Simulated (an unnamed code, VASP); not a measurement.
**P in VASP and in the unnamed code**

The input INCAR:

```
ALGO = Normal ; EDIFF = 1E-7
ENCUT = 520 ; GGA = PS
ISIF = 2 ; ISMEAR = 0
LASPH = True ; LCHARG = False
LREAL = False ; LWAVE = False
NBANDS = 18 ; NELM = 100
PREC = Accurate ; SIGMA = 0.15
```

The input KPOINTS:

```
k-points
0
Gamma
  16 16 12
```

File POSCAR:

```
P
1.0
    1.6587070759     -5.1453559977      0.0000000000
    1.6587070759      5.1453559977      0.0000000000
    0.0000000000      0.0000000000      4.1971725448
P
4
Direct
    0.0949994535      0.9050005465      0.9940083787
    0.5949994535      0.4050005465      0.5059916213
    0.9050005465      0.0949994535      0.0059916213
    0.4050005465      0.5949994535      0.4940083787
```

Input for the unnamed code:

```yaml
crystal:
  lattice:
    - [1.6587070759, -5.1453559977, 0.0]
    - [1.6587070759, 5.1453559977, 0.0]
    - [0.0, 0.0, 4.1971725448]
  atoms:
    - { symbol: P, position: [0.0949994535, 0.9050005465, 0.9940083787] }
    - { symbol: P, position: [0.5949994535, 0.4050005465, 0.5059916213] }
    - { symbol: P, position: [0.9050005465, 0.0949994535, 0.0059916213] }
    - { symbol: P, position: [0.4050005465, 0.5949994535, 0.4940083787] }
basis:
  ecutwfc: 420
kpoints:
  mp_grid: { grid: [16, 16, 12] }
hamiltonian:
  xc: pbesol
scf:
  occupations: { method: gaussian, width: 0.15 }
output:
  forces: true
  stress: true
  eigenvalues: true
```

Change from the starting cell: mode 11 (443.5 1/cm) frozen in, largest displacement +0.300 Å.

Alike in both runs: task single point; functional PBEsol; k mesh 16 × 16 × 12; occupations gaussian, width 0.15 eV; no spin polarisation.

|  | VASP | unnamed code |
| --- | --- | --- |
| version | VASP 6.6.1 | unnamed code |
| potentials or method | VASP PAW PBE potentials, release 64 (P) | scalar-relativistic, plane waves, PAW |
| plane-wave cutoff (eV) | 520 | 420 |
| valence electrons in the cell | 20 | 20 |

```csv
,VASP,unnamed code,unnamed code less VASP
gap on the k mesh at the Fermi level (eV),none,none,-
pressure (GPa),5.5,5.6,+0.13
"traceless stress, the component that is largest in VASP (GPa)",27.61,28.01,+0.399
rms of the force components (eV/Å),2.322,2.361,+0.0385
```

VASP's potentials were made for PBE, not for PBEsol. Atom by atom the forces differ by 0.039 eV/Å (rms over components). A gap of «none» marks a metal or a gap that the smearing closes.

Cost of the runs:

- unnamed code: 6.6 s of wall time on 2 threads of an AMD EPYC 9R45 (Zen 5), started by `dft run input.yaml --threads 2 --pin off --max-ram 5120MiB --backend cpu --events-out ev --progress --plain --runs-dir out`.

Each time is that of a single run on a shared host, so it is rough. A run may also have computed things that aren't shown. The unnamed code was a development build. These times show the scale of the cost.
